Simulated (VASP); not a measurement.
A run of VASP 6.6.1 is set up as follows.

File INCAR:

```
PREC = Accurate
ENCUT = 520
EDIFF = 1E-7
ISMEAR = -1
SIGMA = 0.02
LREAL = False
LASPH = True
NELM = 150
ALGO = Normal
ISIF = 2
LWAVE = False
LCHARG = False
LNONCOLLINEAR = True
MAGMOM = 0 0 0 0 0 0 0 0 0
LORBIT = 11
LSORBIT = True
GGA_COMPAT = False
LORBMOM = True
LDIPOL = True
IDIPOL = 3
DIPOL = 0.5 0.5 0.312
GGA = PE
NBANDS = 39
```

The input KPOINTS:

```
regular mesh
0
Gamma
  12 12 1
```

POSCAR

```
GeSeO
1.0
    3.2470623631      0.0000000000      0.0000000000
   -1.6235311816      2.8120384941      0.0000000000
    0.0000000000      0.0000000000     28.8412363048
Ge O Se
1 1 1
Direct
    0.0000000000      0.0000000000      0.3205328989
    0.3333333333      0.6666666667      0.3506166860
    0.6666666667      0.3333333333      0.2650100067
```

Potentials or basis: VASP PAW PBE potentials, release 64 (Ge_d, O, Se).

Run with:

```console
$ cat potpaw_PBE.64/Ge_d/POTCAR potpaw_PBE.64/O/POTCAR potpaw_PBE.64/Se/POTCAR > POTCAR
$ mpirun -np 1 vasp_ncl > vasp.out
```

Predict the net moment.

0.00 μB per cell.

Predict the largest force.

0.573 eV/Å.

Forces in eV/Å, atoms in the order of the input:
```
Ge   0.000  0.000  0.191
O    0.000  0.000  0.382
Se   0.000  0.000 -0.573
```

Cost: the PBE single point with spin-orbit coupling behind this (3 atoms in its input) took 24 min (wall time) on one MPI rank of Intel Xeon 8259CL. The host was shared with other jobs.
